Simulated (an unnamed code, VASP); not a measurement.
# FeGe in VASP and in the unnamed code

INCAR

```
PREC     = Accurate       # precision mode
ENCUT    = 520            # plane-wave cutoff, eV
EDIFF    = 1E-6           # SCF threshold, eV
ISMEAR   = 0              # smearing method
SIGMA    = 0.03           # smearing width, eV
LREAL    = F              # projectors in reciprocal space
LASPH    = T              # aspherical terms in the spheres
NELM     = 80             # most SCF steps
ALGO     = Normal         # electronic algorithm
ISIF     = 2              # what is computed and relaxed
LWAVE    = F              # write WAVECAR
LCHARG   = F              # write CHGCAR
GGA      = PE             # functional
IBRION   = 2              # ionic algorithm
NSW      = 45             # ionic steps
EDIFFG   = -0.005         # ionic threshold
KPAR     = 4
```

KPOINTS

```
regular mesh
0
Gamma
  10 10 10
```

The input POSCAR:

```
FeGe
1.0
    4.5034555237      0.0000000000      0.0000000000
    0.0000000000      4.5034555237      0.0000000000
    0.0000000000      0.0000000000      4.5034555237
Fe Ge
4 4
Direct
    0.1352200000      0.1352200000      0.1352200000
    0.3647800000      0.8647800000      0.6352200000
    0.6352200000      0.3647800000      0.8647800000
    0.8647800000      0.6352200000      0.3647800000
    0.8418600000      0.8418600000      0.8418600000
    0.6581400000      0.1581400000      0.3418600000
    0.3418600000      0.6581400000      0.1581400000
    0.1581400000      0.3418600000      0.6581400000
```

Input for the unnamed code:

```yaml
crystal:
  lattice:
    - [4.5034555237, 0.0, 0.0]
    - [0.0, 4.5034555237, 0.0]
    - [0.0, 0.0, 4.5034555237]
  atoms:
    - { symbol: Fe, position: [0.13522, 0.13522, 0.13522] }
    - { symbol: Fe, position: [0.36478, 0.86478, 0.63522] }
    - { symbol: Fe, position: [0.63522, 0.36478, 0.86478] }
    - { symbol: Fe, position: [0.86478, 0.63522, 0.36478] }
    - { symbol: Ge, position: [0.84186, 0.84186, 0.84186] }
    - { symbol: Ge, position: [0.65814, 0.15814, 0.34186] }
    - { symbol: Ge, position: [0.34186, 0.65814, 0.15814] }
    - { symbol: Ge, position: [0.15814, 0.34186, 0.65814] }
scf:
  occupations: { method: gaussian, width: 0.03 }
output:
  forces: true
  stress: true
  eigenvalues: true
hamiltonian:
  xc: pbe
basis:
  ecutwfc: 500
kpoints:
  mp_grid: { grid: [10, 10, 10] }
relax:
  f_tol: 0.005
  max_steps: 25
```

Alike in both runs: task relaxation of the atoms; functional PBE; k mesh 10 × 10 × 10; occupations gaussian, width 0.03 eV; no spin polarisation.

|  | VASP | unnamed code |
| --- | --- | --- |
| version | VASP 6.6.1 | unnamed code |
| potentials or method | VASP PAW PBE potentials, release 64 (Fe, Ge_d) | scalar-relativistic, plane waves, PAW |
| plane-wave cutoff (eV) | 520 | 500 |
| valence electrons in the cell | 88 | 120 |

```tsv
	VASP	unnamed code	unnamed code less VASP
gap on the k mesh at the Fermi level, each at its own relaxed structure (eV)	0.11	0.11	+0.006
```

VASP's potentials hold 88 valence electrons a cell and the unnamed code's 120, so a difference there can come from the potentials and not from the codes. The unnamed code's warnings: stress scf threshold loose.

Time and hardware:

|  | VASP | unnamed code |
| --- | --- | --- |
| wall time | not given | 74 s |
| run on | 4 cores (one MPI rank each) | 4 threads |
| processor | Intel Xeon 6975P-C (Granite Rapids) | Arm Neoverse V1 |
| launch command | `mpirun -np 4 vasp_std > vasp.out` | `dft run input.yaml --threads 4 --pin off --max-ram 10240MiB --backend cpu --events-out ev --progress --plain --runs-dir out` |

Each time is that of a single run on a host shared with other jobs, which can slow it. The unnamed code's time covers its whole relaxation, of 4 steps. The unnamed code was a development build. These times show the scale of the cost.
